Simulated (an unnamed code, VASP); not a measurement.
Cs3Sb4Se in VASP and in the unnamed code

```
CELL_PARAMETERS angstrom
6.92444 0.00000 0.00000
0.00000 6.92444 0.00000
0.00000 0.00000 6.92444
ATOMIC_POSITIONS crystal
Cs 0.00000 0.00000 0.50000
Cs 0.00000 0.50000 0.00000
Cs 0.50000 0.00000 0.00000
Sb 0.00000 0.00000 0.00000
Sb 0.50000 0.50000 0.00000
Sb 0.50000 0.00000 0.50000
Sb 0.00000 0.50000 0.50000
Se 0.50000 0.50000 0.50000
```

Change from the starting cell: species swapped into the Ba3SnS4 type (Pm-3m, No. 221).

Alike in both runs: task single point; functional PBE; k mesh 4 × 4 × 4; occupations gaussian, width 0.1 eV; no spin polarisation.

|  | VASP | unnamed code |
| --- | --- | --- |
| version | VASP 6.6.1 | unnamed code |
| potentials or method | VASP PAW PBE potentials, release 64 (Cs_sv, Sb, Se) | scalar-relativistic, plane waves, PAW |
| plane-wave cutoff (eV) | 520 | 420 |
| valence electrons in the cell | 53 | 103 |

```tsv
	VASP	unnamed code	unnamed code less VASP
gap on the k mesh at the Fermi level (eV)	none	none	-
pressure (GPa)	1.8	1.8	-0.03
```

A gap of «none» marks a metal or a gap that the smearing closes. With one functional, cell and mesh, what is left measures potentials, basis and numerics. VASP's potentials hold 53 valence electrons a cell and the unnamed code's 103, so a difference there can come from the potentials and not from the codes.

Neither program's run includes spin-orbit coupling.

Cost of the runs:

- unnamed code: 14 s of wall time on 1 thread of an Arm Neoverse V2, started by `dft run input.yaml --threads 1 --pin off --max-ram 2048MiB --backend cpu --events-out ev --progress --plain --runs-dir out`.

Each time is that of a single run on a host shared with other jobs, which can slow it. A run may also have computed things that aren't shown. The unnamed code was a development build.
